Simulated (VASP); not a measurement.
## CmSiOs: single point with PBEsol

CmSiOs:

```
Cm Os Si
1.0
     4.10924    0.00000    0.00000
    -2.05462    3.55871    0.00000
     0.00000    0.00000    3.95864
Cm Os Si
1 1 1
Direct
  0.00000 0.00000 0.00000
  0.66667 0.33333 0.50000
  0.33333 0.66667 0.50000
```

```
Program                : VASP 6.6.1
Task                   : single point
Functional             : PBEsol
Potentials or basis    : VASP PAW PBE potentials, release 64 (Cm, Os, Si)
Cutoff                 : 520 eV
k mesh                 : 10 × 10 × 8
Occupations            : gaussian, width 0.05 eV
Spin                   : collinear spin
Starting moments       : [7.26, 0.0, 0.0] μB
Dipole correction      : no
Further INCAR settings : ALGO = Normal; EDIFF = 1e-06; NBANDS = 26
```

| Quantity | Value |
| --- | --- |
| Pressure | -0.2 GPa |
| Net moment | 6.79 μB per cell |
| Site moments | Cm +6.59; Os -0.06; Si -0.02 μB |
| Valence electrons inside the program's atomic spheres | Cm 16.25; Os 7.47; Si 1.69 |

Stress tensor (GPa, compression positive):
```
 0.06  0.00  0.00
 0.00  0.06  0.00
 0.00  0.00 -0.62
```

Levels at points of the mesh, in eV from the Fermi level:
Spin up:
| k point | band 15 | band 16 | band 17 | band 18 | band 19 | band 20 | band 21 | band 22 |
| --- | --- | --- | --- | --- | --- | --- | --- | --- |
| (0.00, 0.00, 0.00) | -2.06 | -0.95 | -0.95 | 0.69 | 0.87 | 0.87 | 0.91 | 3.73 |
| (0.50, 0.00, 0.00) | -1.95 | -1.94 | -1.94 | -1.55 | 1.06 | 1.14 | 1.58 | 4.29 |
| (0.00, 0.00, 0.50) | -2.14 | -2.08 | -2.08 | -0.02 | 2.66 | 2.66 | 3.77 | 3.77 |
| (0.50, 0.00, 0.50) | -1.93 | -1.53 | -1.44 | -1.28 | -0.35 | -0.15 | 0.23 | 4.39 |
Spin down:
| k point | band 9 | band 10 | band 11 | band 12 | band 13 | band 14 | band 15 | band 16 |
| --- | --- | --- | --- | --- | --- | --- | --- | --- |
| (0.00, 0.00, 0.00) | -1.86 | -1.86 | -0.20 | 0.06 | 0.91 | 0.91 | 1.63 | 1.71 |
| (0.50, 0.00, 0.00) | -2.72 | -2.20 | -2.19 | -0.09 | 1.08 | 1.11 | 1.22 | 1.39 |
| (0.00, 0.00, 0.50) | -2.40 | -2.40 | -0.76 | 0.85 | 0.91 | 0.91 | 1.54 | 1.54 |
| (0.50, 0.00, 0.50) | -1.76 | -1.74 | -1.27 | -0.59 | 0.13 | 0.49 | 1.34 | 1.35 |

Wall time 8.4 min on 1 thread of Intel(R) Xeon(R) Platinum 8259CL CPU @ 2.50GHz (Skylake/Cascade Lake), with other jobs on the host, peak memory 0.36 GiB.

Caveat: the magnetic or orbital state may not be the lowest; the PAW data sets were made with another functional, which shifts forces and pressure a little; spin-orbit coupling is left out, which moves the levels of the heavy elements.
